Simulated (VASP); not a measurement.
# B (Pmmn) in VASP: notebook, part 2 of 2

VASP 6.6.1.

## (3) Single point, PBE

This run uses another cell than the first one, of 10.36 Å³/atom.

File INCAR:

```
SYSTEM = B
PREC = Accurate
ENCUT = 500
EDIFF = 1E-6
ISMEAR = 0
SIGMA = 0.1
LREAL = .FALSE.
LASPH = .TRUE.
NELM = 120
ALGO = Normal
ISIF = 2
LWAVE = .FALSE.
LCHARG = .FALSE.
GGA = PE
NBANDS = 10
GGA_COMPAT = .FALSE.
```

File KPOINTS:

```
regular mesh
0
G
  8 6 6
  0 0 0
```

File POSCAR:

```
B
1.0
    1.6066428618      0.0000000000      0.0000000000
    0.0000000000      2.8856468569      0.0000000000
    0.0000000000      0.0000000000      4.4673093011
B
2
Direct
    0.0000000000      0.0000000000      0.8953778789
    0.5000000000      0.5000000000      0.1046221211
```

Potentials or basis: VASP PAW PBE potentials, release 64 (B).

Started as:

```bash
> cat potpaw_PBE.64/B/POTCAR > POTCAR
> mpirun -np 1 vasp_std > vasp.out
```

OUTCAR:

```text
SYSTEM = B
   PREC = Accurate
   ENCUT = 500
   EDIFF = 1E-6
   ISMEAR = 0
   LREAL = .FALSE.
   LASPH = .TRUE.
   NELM = 120
   ISIF = 2
   GGA = PE

 ion  position               nearest neighbor table
   1  0.000  0.000  0.895-   2 1.90   2 1.90   2 1.90   2 1.90
   2  0.500  0.500  0.105-   1 1.90   1 1.90   1 1.90   1 1.90

  LATTYP: Found a simple orthorhombic cell.
 ALAT       =     1.6066428618
 B/A-ratio  =     1.7960723727
 C/A-ratio  =     2.7805241646

  Lattice vectors:

 A1 = (   1.6066428618,   0.0000000000,   0.0000000000)
 A2 = (   0.0000000000,   2.8856468569,   0.0000000000)
 A3 = (   0.0000000000,   0.0000000000,   4.4673093011)

Analysis of symmetry for initial positions (statically):
=====================================================================
 Subroutine PRICEL returns:
 Original cell was already a primitive cell.

 Routine SETGRP: Setting up the symmetry group for a
 simple orthorhombic supercell.

 Subroutine GETGRP returns: Found  8 space group operations
 (whereof  4 operations were pure point group operations)
 out of a pool of  8 trial point group operations.

The static configuration has the point symmetry C_2v.
 The point group associated with its full space group is D_2h.

Analysis of symmetry for dynamics (positions and initial velocities):
=====================================================================
 Subroutine PRICEL returns:
 Original cell was already a primitive cell.

 Routine SETGRP: Setting up the symmetry group for a
 simple orthorhombic supercell.

 Subroutine GETGRP returns: Found  8 space group operations
 (whereof  4 operations were pure point group operations)
 out of a pool of  8 trial point group operations.

The dynamic configuration has the point symmetry C_2v.
 The point group associated with its full space group is D_2h.

 Subroutine INISYM returns: Found  8 space group operations
 (whereof  4 operations are pure point group operations),
 and found     1 'primitive' translations

----------------------------------------------------------------------------------------

[... 121 lines left out ...]
   LEPSILON=     F    determine dielectric tensor
   LRPA    =     F    only Hartree local field effects (RPA)
 non-spin polarized calculation
 Gauss-broadening in eV      SIGMA  =   0.10
  energy-cutoff  :      500.00
  volume of cell :       20.71
 maximum number of plane-waves:       544
 NGX is ok and might be reduce to    12

 number of electron       6.0000000 magnetization

 Free energy of the ion-electron system (eV)
  ---------------------------------------------------
  ext. energy  EPLUGINS =         0.00000000
  ---------------------------------------------------
  free energy    TOTEN  =       -12.47664963 eV

  energy without entropy =      -12.47532690  energy(sigma->0) =      -12.47598827

 E-fermi :   3.2750     XC(G=0):  -9.5310

 val. band max:        3.2505839904   @ k =   0.0000   0.0000   0.5000
 cond. band min:       3.4680791240   @ k =   0.1250   0.0000   0.3333
 fundamental gap:      0.2174951336
 Fermi energy:         3.2750187548

 k-point     1 :       0.0000    0.0000    0.0000
  band No.  band energies     occupation
      1     -12.6187      2.00000
      2      -3.2705      2.00000
      3      -1.7457      2.00000
      4       0.8955      2.00000
      5       6.0907      0.00000
      6      10.3731      0.00000
      7      12.7104      0.00000
      8      19.0904      0.00000
      9      21.4951      0.00000
     10      23.1246      0.00000
[... 287 lines left out ...]
 k-point    24 :       0.3750    0.0000    0.1667
  band No.  band energies     occupation
      1      -7.0795      2.00000
      2      -0.6094      2.00000
      3       5.8507      0.00000
      4       6.7736      0.00000
      5       9.0271      0.00000
      6      13.6688      0.00000
      7      13.8759      0.00000
      8      14.8702      0.00000
      9      18.9430      0.00000
     10      22.9382      0.00000

 [... further k-points ...]

------------------------ aborting loop because EDIFF is reached ----------------------------------------

  FORCE on cell =-STRESS in cart. coord.  units (eV):
  Direction    XX          YY          ZZ          XY          YZ          ZX
  --------------------------------------------------------------------------------------
  -------------------------------------------------------------------------------------
  Total       -0.0046107     -0.0038054      0.0219549      0.0000000      0.0000000      0.0000000
  in kB       -0.3566739     -0.2943726      1.6983731      0.0000000      0.0000000      0.0000000
  external PRESSURE =       0.3491088 kB  Pullay stress =       0.0000000 kB

 VOLUME and BASIS-vectors are now :
 -----------------------------------------------------------------------------
  energy-cutoff  :      500.00
  volume of cell :       20.71
      direct lattice vectors                 reciprocal lattice vectors
     1.606642862  0.000000000  0.000000000     0.622415861  0.000000000  0.000000000
     0.000000000  2.885646857  0.000000000     0.000000000  0.346542751  0.000000000
     0.000000000  0.000000000  4.467309301     0.000000000  0.000000000  0.223848391

 POSITION                                       TOTAL-FORCE (eV/Angst)
 -----------------------------------------------------------------------------------
      0.00000      0.00000      3.99993         0.000000      0.000000     -0.000231
      0.80332      1.44282      0.46738         0.000000      0.000000      0.000231
 -----------------------------------------------------------------------------------
    total drift:                               -0.000000      0.000000     -0.000000

  FREE ENERGIE OF THE ION-ELECTRON SYSTEM (eV)
  ---------------------------------------------------
  free  energy   TOTEN  =       -12.4766496327 eV

  energy  without entropy=      -12.4753269025  energy(sigma->0) =      -12.47598827
```

stdout:

```text
POSCAR found type information on POSCAR B
 POSCAR found :  1 types and       2 ions
 scaLAPACK will be used
 LDA part: xc-table for (Slater+PW92), standard interpolation
 POSCAR, INCAR and KPOINTS ok, starting setup
 FFT: planning ... GRIDC
 FFT: planning ... GRID_SOFT
 FFT: planning ... GRID
 WAVECAR not read
 entering main loop
```

It took 6 s on 1 thread of Intel Xeon 8481C, shared host; peak memory 0.13 GiB.

What came out:

- Free energy: -12.4766 eV
- Pressure: 0.0 GPa
- Band gap on the k mesh: zero (bands 3 and 4 overlap by 10.82 eV)

Levels at points of the mesh, in eV from the Fermi level:
```csv
k point,band 1,band 2,band 3,band 4,band 5,band 6,band 7
"(0.00, 0.00, 0.00)",-15.89,-6.55,-5.02,-2.38,2.82,7.10,9.44
"(0.50, 0.00, 0.00)",-6.71,-6.71,6.56,6.56,7.90,7.90,10.27
"(0.00, 0.50, 0.00)",-12.50,-12.50,-3.65,-3.65,4.66,4.66,14.33
"(0.50, 0.50, 0.00)",-5.86,-5.86,3.82,3.82,8.29,8.29,8.75
"(0.00, 0.00, 0.50)",-15.81,-7.62,-4.99,-0.02,2.85,6.70,7.56
"(0.50, 0.00, 0.50)",-6.69,-6.69,6.07,6.07,7.91,7.91,10.45
"(0.00, 0.50, 0.50)",-12.43,-12.43,-4.26,-4.26,7.69,7.69,11.32
"(0.50, 0.50, 0.50)",-5.84,-5.84,3.87,3.87,7.96,7.96,8.55
```

Caveat: the k points lie up to 0.49 Å⁻¹ apart, too coarse for converged energies and pressures of a metal; this functional lacks dispersion, which binds layers or chains, so the pressure and a relaxed spacing across them are unreliable.

The gap in the log of VASP goes by the Fermi energy; the results here count the filled bands.